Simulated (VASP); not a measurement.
Input of a VASP 6.6.1 run:

INCAR

```
PREC = Accurate
ENCUT = 500
EDIFF = 1E-6
ISMEAR = 0
SIGMA = 0.2
LREAL = False
LASPH = True
NELM = 120
ALGO = Normal
ISIF = 2
LWAVE = False
LCHARG = False
GGA = PE
NBANDS = 25
GGA_COMPAT = False
```

Contents of KPOINTS:

```
Automatic mesh
0
Gamma
  4 4 4
```

POSCAR

```
SnP4
1.0
   -3.0262574976      3.0262574976      3.0262574976
    3.0262574976     -3.0262574976      3.0262574976
    3.0262574976      3.0262574976     -3.0262574976
Sn P
1 4
Direct
    0.0000000000      0.0000000000      0.0000000000
    0.4993830277      0.4993830277      0.4993830277
    0.0000000000      0.0000000000      0.5006169723
    0.0000000000      0.5006169723      0.0000000000
    0.5006169723      0.0000000000      0.0000000000
```

Potentials or basis: VASP PAW PBE potentials, release 64 (Sn_d, P).

The run is started by

```console
$ cat potpaw_PBE.64/Sn_d/POTCAR potpaw_PBE.64/P/POTCAR > POTCAR
$ mpirun -np 1 vasp_std > vasp.out
```

(1) Estimate the pressure.

(2) Predict the band gap on the k mesh.

(3) Predict the largest force.

Results:

(1) 0.3 GPa.

(2) zero (bands 17 and 18 overlap by 2.84 eV).

(3) 0.018 eV/Å.

Caveat: the k points lie up to 0.37 Å⁻¹ apart, too coarse for converged energies and pressures of a metal; spin-orbit coupling is left out, which moves the levels of the heavy elements.

The PBE single point behind this (5 atoms in its input) took 36 s (wall time) on one MPI rank of Intel Xeon 8481C. The host was shared with other jobs, which can slow a run.
